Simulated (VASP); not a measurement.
# Os (P6_3/mmc) in VASP: notebook

Os is run at these levels: r2SCAN; tasks: single point, relaxation of cell and atoms.

Program: VASP 6.6.1. These are calculated values, not measurements. Logs are shortened: lines on timing, memory, paths and dates and some standing lists are left out, and cuts for length are marked.

### Step 1. The cell of the first run

It takes space group P6_3/mmc (No. 194, hexagonal). The conventional cell has a = 2.739 Å, b = 2.739 Å, c = 4.316 Å, α = 90.00°, β = 90.00°, γ = 120.00°. Os (site symmetry -6m2) has 12 Os at 2.68 to 2.74 Å within 3.5 Å.

### Step 2. Single point, r2SCAN

File POSCAR:

```
Os
1.0
    2.7390104706      0.0000000000      0.0000000000
   -1.3695052353      2.3720526488      0.0000000000
    0.0000000000      0.0000000000      4.3162372531
Os
2
Direct
    0.3333333333      0.6666666667      0.2500000000
    0.6666666667      0.3333333333      0.7500000000
```

File INCAR.step1:

```
SYSTEM = Os
PREC = Accurate
ENCUT = 520
ISMEAR = -1
SIGMA = 0.1
LREAL = .FALSE.
LASPH = .TRUE.
NELM = 100
NBANDS = 15
GGA = PE
ALGO = Normal
EDIFF = 1E-4
LWAVE = .TRUE.
LCHARG = .FALSE.
```

File INCAR.step2:

```
SYSTEM = Os
PREC = Accurate
ENCUT = 520
EDIFF = 1E-7
ISMEAR = -1
SIGMA = 0.1
LREAL = .FALSE.
LASPH = .TRUE.
NELM = 100
ALGO = Normal
ISIF = 2
LWAVE = .FALSE.
LCHARG = .FALSE.
METAGGA = R2SCAN
LMIXTAU = .TRUE.
NBANDS = 15
ISTART = 1
```

File KPOINTS:

```
Automatic mesh
0
G
  14 14 8
  0 0 0
```

Potentials or basis: VASP PAW PBE potentials, release 64 (Os).

On the command line:

```sh
$ cat potpaw_PBE.64/Os/POTCAR > POTCAR
$ cp INCAR.step1 INCAR
$ mpirun -np 1 vasp_std > vasp.out
$ cp INCAR.step2 INCAR
$ mpirun -np 1 vasp_std > vasp.out
```

OUTCAR:

```text
SYSTEM = Os
   PREC = Accurate
   ENCUT = 520
   EDIFF = 1E-7
   ISMEAR = -1
   LREAL = .FALSE.
   LASPH = .TRUE.
   NELM = 100
   ISIF = 2
   METAGGA = R2SCAN
   ISTART = 1

 ion  position               nearest neighbor table
   1  0.333  0.667  0.250-   2 2.68   2 2.68   2 2.68   2 2.68   2 2.68   2 2.68
   2  0.667  0.333  0.750-   1 2.68   1 2.68   1 2.68   1 2.68   1 2.68   1 2.68

  LATTYP: Found a hexagonal cell.
 ALAT       =     2.7390104706
 C/A-ratio  =     1.5758381720

  Lattice vectors:

 A1 = (   2.7390104706,   0.0000000000,   0.0000000000)
 A2 = (  -1.3695052353,   2.3720526488,   0.0000000000)
 A3 = (   0.0000000000,   0.0000000000,   4.3162372531)

Analysis of symmetry for initial positions (statically):
=====================================================================
 Subroutine PRICEL returns:
 Original cell was already a primitive cell.

 Routine SETGRP: Setting up the symmetry group for a
 hexagonal supercell.

 Subroutine GETGRP returns: Found 24 space group operations
 (whereof 12 operations were pure point group operations)
 out of a pool of 24 trial point group operations.

The static configuration has the point symmetry D_3d.
 The point group associated with its full space group is D_6h.

Analysis of symmetry for dynamics (positions and initial velocities):
=====================================================================
 Subroutine PRICEL returns:
 Original cell was already a primitive cell.

 Routine SETGRP: Setting up the symmetry group for a
 hexagonal supercell.

 Subroutine GETGRP returns: Found 24 space group operations
 (whereof 12 operations were pure point group operations)
 out of a pool of 24 trial point group operations.

The dynamic configuration has the point symmetry D_3d.
 The point group associated with its full space group is D_6h.

 Subroutine INISYM returns: Found 24 space group operations
 (whereof 12 operations are pure point group operations),
 and found     1 'primitive' translations

----------------------------------------------------------------------------------------

                                     Primitive cell

  volume of cell :      28.0429

  direct lattice vectors                    reciprocal lattice vectors
     2.739010471  0.000000000  0.000000000     0.365095355  0.210787901  0.000000000
    -1.369505235  2.372052649  0.000000000     0.000000000  0.421575803  0.000000000
     0.000000000  0.000000000  4.316237253     0.000000000  0.000000000  0.231683279

  length of vectors
     2.739010471  2.739010471  4.316237253     0.421575803  0.421575803  0.231683279

  position of ions in fractional coordinates (direct lattice)
     0.333333333  0.666666667  0.250000000
     0.666666667  0.333333333  0.750000000

  ion indices of the primitive-cell ions
   primitive index   ion index
                 1           1
                 2           2

----------------------------------------------------------------------------------------

 KPOINTS: Automatic mesh

Automatic generation of k-mesh.
 Grid dimensions read from file:
 generate k-points for:   14   14    8

 Generating k-lattice:

  Cartesian coordinates                     Fractional coordinates (reciprocal lattice)
     0.026078240  0.015056279  0.000000000     0.071428571  0.000000000  0.000000000
     0.000000000  0.030112557  0.000000000     0.000000000  0.071428571  0.000000000
     0.000000000  0.000000000  0.028960410     0.000000000  0.000000000  0.125000000

  Length of vectors
     0.030112557  0.030112557  0.028960410

  Shift w.r.t. Gamma in fractional coordinates (k-lattice)
     0.000000000  0.000000000  0.000000000

 Subroutine IBZKPT returns following result:
 ===========================================

 Found    120 irreducible k-points:

 Following reciprocal coordinates:
            Coordinates               Weight
  0.000000  0.000000  0.000000      1.000000
  0.071429  0.000000  0.000000      6.000000
  0.142857 -0.000000  0.000000      6.000000
  0.214286  0.000000  0.000000      6.000000
  0.285714  0.000000  0.000000      6.000000
  0.357143  0.000000  0.000000      6.000000
[... 16 lines left out ...]
  0.285714  0.285714  0.000000      6.000000
  0.357143  0.285714  0.000000      6.000000
 [... further k-points ...]
   k-points           NKPTS =    120   k-points in BZ     NKDIM =    120   number of bands    NBANDS=     15
   number of dos      NEDOS =    301   number of ions     NIONS =      2
   total plane-waves  NPLWV =  12800
   dimension x,y,z NGX =    20 NGY =   20 NGZ =   32
   dimension x,y,z NGXF=    40 NGYF=   40 NGZF=   64
   ions per type =               2
   NGX,Y,Z   is equivalent  to a cutoff of  12.14, 12.14, 12.33 a.u.
   NGXF,Y,Z  is equivalent  to a cutoff of  24.28, 24.28, 24.65 a.u.
 SYSTEM =  Os
   PREC   = accura    normal or accurate (medium, high low for compatibility)
   ISTART =      1    job   : 0-new  1-cont  2-samecut
   ICHARG =      0    charge: 1-file 2-atom 10-const
   ISPIN  =      1    spin polarized calculation?
   LNONCOLLINEAR =      F non collinear calculations
   LSORBIT =      F    spin-orbit coupling
   LASPH  =      T    aspherical Exc in radial PAW
   ENCUT  =  520.0 eV  38.22 Ry    6.18 a.u.   5.09  5.09  8.03*2*pi/ulx,y,z
   NELM   =    100;   NELMIN=  2; NELMDL=  0     # of ELM steps
   EDIFF  = 0.1E-06   stopping-criterion for ELM
   LREAL  =      F    real-space projection
   EDIFFG = 0.1E-05   stopping-criterion for IOM
   NSW    =      0    number of steps for IOM
   IBRION =     -1    ionic relax: 0-MD 1-quasi-New 2-CG
   NFREE  =      0    steps in history (QN), initial steepest desc. (CG)
   ISIF   =      2    stress and relaxation
   ISYM   =      2    0-nonsym 1-usesym 2-fastsym
   POTIM  = 0.5000    time-step for ionic-motion
   TEBEG  =    0.0;   TEEND  =   0.0 temperature during run
   PSTRESS=    0.0 pullay stress
   NELECT =      16.0000    total number of electrons
   NUPDOWN=      -1.0000    fix difference up-down
   EMIN   =  10.00;   EMAX   =-10.00  energy-range for DOS
   EFERMI =   0.00;   METHOD = LEGACY
   ISMEAR =    -1;   SIGMA  =   0.10  broadening in eV -4-tet -1-fermi 0-gaus
   EFERMI_NEDOS =   21; number of points for ismear=-14 and -15
   IALGO  =     38    algorithm
   IMIX   =      4    mixing-type and parameters
     AMIX     =   0.40;   BMIX     =  1.00
     AMIX_MAG =   1.60;   BMIX_MAG =  1.00
  volume/ion in A,a.u.               =      14.02        94.62
  Fermi-wavevector in a.u.,A,eV,Ry     =   1.357814  2.565897 25.084513  1.843660
  Thomas-Fermi vector in A             =   2.484701
   LORBIT       =      0    0 simple, 1 ext, 2 COOP (PROOUT), +10 PAW based schemes
   METAGGA = R2SCAN    functional components
   LHFCALC =     F    Hartree Fock is set to
   AEXX    =    0.0000 exact exchange contribution
   IVDW    =     0    specifies the selected vdW correction
   LEPSILON=     F    determine dielectric tensor
   LRPA    =     F    only Hartree local field effects (RPA)
 non-spin polarized calculation
  energy-cutoff  :      520.00
  volume of cell :       28.04
 maximum number of plane-waves:       774
   NGX = 11   NGY = 11   NGZ = 17

 number of electron      15.9999999 magnetization

 Free energy of the ion-electron system (eV)
  ---------------------------------------------------
  ext. energy  EPLUGINS =         0.00000000
  ---------------------------------------------------
  free energy    TOTEN  =      -106.02488814 eV

  energy without entropy =     -105.98232992  energy(sigma->0) =     -106.00360903

 E-fermi :   9.2536     XC(G=0): -15.3759

 val. band max:        9.2531434689   @ k =   0.0714   0.0714   0.3750
 cond. band min:       9.2648966632   @ k =   0.0000   0.0000   0.0000
 fundamental gap:      0.0117531943
 Fermi energy:         9.2535892972

 k-point     1 :       0.0000    0.0000    0.0000
  band No.  band energies     occupation
      1      -2.1856      2.00000
      2       1.1149      2.00000
      3       6.0597      2.00000
      4       6.0597      2.00000
      5       6.3582      2.00000
      6       6.9312      2.00000
      7       6.9312      2.00000
      8       7.5651      2.00000
      9       7.5651      2.00000
     10       9.2649      0.94352
     11      10.9679      0.00000
     12      10.9679      0.00000
     13      18.7972      0.00000
     14      23.9965      0.00000
     15      26.8422      0.00000

 k-point     2 :       0.0714    0.0000    0.0000
  band No.  band energies     occupation
      1      -1.9703      2.00000
      2       1.3045      2.00000
      3       5.6407      2.00000
      4       6.2482      2.00000
      5       6.7073      2.00000
      6       6.8176      2.00000
      7       7.1068      2.00000
      8       7.2927      2.00000
      9       7.4147      2.00000
     10       8.3909      1.99964
     11      11.0717      0.00000
     12      12.1736      0.00000
     13      18.7797      0.00000
     14      24.4346      0.00000
     15      27.1176      0.00000

 k-point     3 :       0.1429   -0.0000    0.0000
  band No.  band energies     occupation
      1      -1.3547      2.00000
      2       1.8054      2.00000
      3       5.0649      2.00000
      4       6.2606      2.00000
      5       6.4559      2.00000
      6       6.8015      2.00000
      7       7.0415      2.00000
      8       7.2894      2.00000
      9       7.6192      2.00000
     10       7.7246      2.00000
     11      11.3127      0.00000
     12      14.0699      0.00000
     13      18.6829      0.00000
     14      25.4845      0.00000
     15      27.6949      0.00000
[... 343 lines left out ...]
 k-point    23 :       0.2857    0.2857    0.0000
  band No.  band energies     occupation
      1       2.5242      2.00000
      2       3.1666      2.00000
      3       3.6280      2.00000
      4       4.2570      2.00000
      5       5.3587      2.00000
      6       6.0726      2.00000
      7       7.5549      2.00000
      8      10.1238      0.00033
      9      11.3750      0.00000
     10      11.4355      0.00000
     11      14.2813      0.00000
     12      15.7610      0.00000
     13      17.3838      0.00000
     14      21.5462      0.00000
     15      24.1677      0.00000

 k-point    24 :       0.3571    0.2857    0.0000
  band No.  band energies     occupation
      1       2.4463      2.00000
      2       3.4087      2.00000
      3       3.5240      2.00000
      4       4.4815      2.00000
      5       5.4883      2.00000
      6       5.8219      2.00000
      7       7.7767      2.00000
      8      10.5856      0.00000
      9      11.0456      0.00000
     10      11.3977      0.00000
     11      14.8980      0.00000
     12      14.9466      0.00000
     13      16.7672      0.00000
     14      22.9886      0.00000
     15      24.8099      0.00000

 [... further k-points ...]

------------------------ aborting loop because EDIFF is reached ----------------------------------------

  FORCE on cell =-STRESS in cart. coord.  units (eV):
  Direction    XX          YY          ZZ          XY          YZ          ZX
  --------------------------------------------------------------------------------------
  -------------------------------------------------------------------------------------
  Total        0.1652607      0.1652607      0.1730388     -0.0000000      0.0000000      0.0000000
  in kB        9.4418417      9.4418417      9.8862298     -0.0000000      0.0000000      0.0000000
  external PRESSURE =       9.5899711 kB  Pullay stress =       0.0000000 kB

 VOLUME and BASIS-vectors are now :
 -----------------------------------------------------------------------------
  energy-cutoff  :      520.00
  volume of cell :       28.04
      direct lattice vectors                 reciprocal lattice vectors
     2.739010471  0.000000000  0.000000000     0.365095355  0.210787901  0.000000000
    -1.369505235  2.372052649  0.000000000     0.000000000  0.421575803  0.000000000
     0.000000000  0.000000000  4.316237253     0.000000000  0.000000000  0.231683279

 POSITION                                       TOTAL-FORCE (eV/Angst)
 -----------------------------------------------------------------------------------
     -0.00000      1.58137      1.07906        -0.000000      0.000000      0.000000
      1.36951      0.79068      3.23718         0.000000     -0.000000      0.000000
 -----------------------------------------------------------------------------------
    total drift:                                0.000000     -0.000000     -0.000000

  FREE ENERGIE OF THE ION-ELECTRON SYSTEM (eV)
  ---------------------------------------------------
  free  energy   TOTEN  =      -106.0248881362 eV

  energy  without entropy=     -105.9823299175  energy(sigma->0) =     -106.00360903
```

Run time: 4.5 min. Hardware: 1 thread of Oxide Virtual Turin-like, shared host; peak memory 0.14 GiB.

Results:

| Quantity | Value |
| --- | --- |
| Free energy | -106.0249 eV |
| Pressure | 1.0 GPa |
| Band gap on the k mesh | zero (bands 8 and 9 overlap by 3.89 eV) |

Levels at points of the mesh, in eV from the Fermi level:
```csv
k point,band 4,band 5,band 6,band 7,band 8,band 9,band 10,band 11,band 12,band 13
"(0.00, 0.00, 0.00)",-3.19,-2.90,-2.32,-2.32,-1.69,-1.69,0.01,1.71,1.71,9.54
"(0.50, 0.00, 0.00)",-3.74,-3.08,-2.71,-1.96,2.05,2.64,2.78,4.54,5.92,9.82
"(0.00, 0.00, 0.50)",-3.73,-3.41,-3.41,-3.41,-3.41,0.89,0.89,0.89,0.89,14.41
"(0.50, 0.00, 0.50)",-5.58,-1.30,-1.30,-0.21,-0.21,2.40,2.40,3.39,3.39,9.57
```

Caveat: the PAW data sets were made with another functional, which shifts forces and pressure a little; spin-orbit coupling is left out, which moves the levels of the heavy elements.

(Continued in part 2 of 2.)
